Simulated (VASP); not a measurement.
Here is a VASP 6.6.1 calculation.

Contents of INCAR:

```
PREC     = Accurate       # precision mode
ENCUT    = 520            # plane-wave cutoff, eV
EDIFF    = 1E-6           # SCF threshold, eV
ISMEAR   = 0              # smearing method
SIGMA    = 0.01           # smearing width, eV
LREAL    = False          # projectors in reciprocal space
LASPH    = True           # aspherical terms in the spheres
NELM     = 200            # most SCF steps
ALGO     = Normal         # electronic algorithm
ISIF     = 2              # what is computed and relaxed
LWAVE    = False          # write WAVECAR
LCHARG   = True           # write CHGCAR
ISPIN    = 2              # spin polarisation
MAGMOM   = 0 0 0 0 0 0 0 0.14 0.03 0.02 0.01 0.02 0.04 0.01 0.04 0 0 0.08 0 0.09 0.01 0.01 0.07 0 # initial moments
LORBIT   = 11             # projections on sites
NUPDOWN  = 1.0            # fixed moment
LMAXMIX  = 4              # l up to which the mixer works
GGA      = PE             # functional
LELF     = True           # ELF
LVHAR    = True         
NBANDS   = 108            # bands
GGA_COMPAT= False
```

Contents of KPOINTS:

```
Automatic mesh
0
Gamma
  1 1 1
  0.25 0.25 0.25
```

File POSCAR:

```
Hf7PO16
1.0
   -0.8929106200      5.2124939800      5.2775973300
    4.2687115500      0.0000000000      5.2725637200
    5.1616221700      5.2124939800     -0.0050336100
Hf P O
7 1 16
Direct
    0.4402705710      0.2683130227      0.0261852166
    0.9430853018      0.7746539202      0.5139208351
    0.0127808886      0.7823570512      0.9448106223
    0.5101950222      0.2618968111      0.4389149545
    0.0688478591      0.2149282151      0.4897751373
    0.5512950913      0.7529989715      0.9637404141
    0.9852586535      0.2281849064      0.0546058483
    0.5514018163      0.6160051201      0.5276567233
    0.1137868215      0.8532816484      0.6129183520
    0.6354808764      0.3483272571      0.1128688369
    0.0983642499      0.4199876666      0.1348363463
    0.6151399119      0.9335292035      0.6442065829
    0.3544636283      0.6522240014      0.9189119991
    0.8651609350      0.1649864109      0.3892699716
    0.3892151245      0.1052005377      0.3521245310
    0.8866737986      0.5862459000      0.8642308845
    0.3042873014      0.0446110331      0.0317432287
    0.7853475205      0.5395104847      0.5328601385
    0.0368196633      0.1325371021      0.8013425518
    0.5524916621      0.6170408562      0.3112492522
    0.1934178392      0.4656765992      0.4750081661
    0.6953146000      0.9770954284      0.9645822813
    0.4832860821      0.3924925783      0.6799854059
    0.9569100328      0.8822844029      0.2001214682
```

Potentials or basis: VASP PAW PBE potentials, release 64 (Hf_pv, P, O).

Launch:

```sh
$ cat potpaw_PBE.64/Hf_pv/POTCAR potpaw_PBE.64/P/POTCAR potpaw_PBE.64/O/POTCAR > POTCAR
$ mpirun -np 1 vasp_std > vasp.out
```

Task: Predict the pressure.

Result: -2.0 GPa.

Task: What does it give for the largest force?

Result: 0.192 eV/Å.

Stress tensor (GPa, compression positive):
```
-1.70  1.60  0.54
 1.60 -2.02  0.17
 0.54  0.17 -2.36
```

Caveat: the k points lie up to 0.55 Å⁻¹ apart; the total moment is fixed, so each spin has its own Fermi level and the state may be an excited one.

Timing: the PBE single point behind this (24 atoms in its input) needed 5.1 min (wall time) on one MPI rank of Intel Xeon (Emerald Rapids). The host was shared with other jobs.
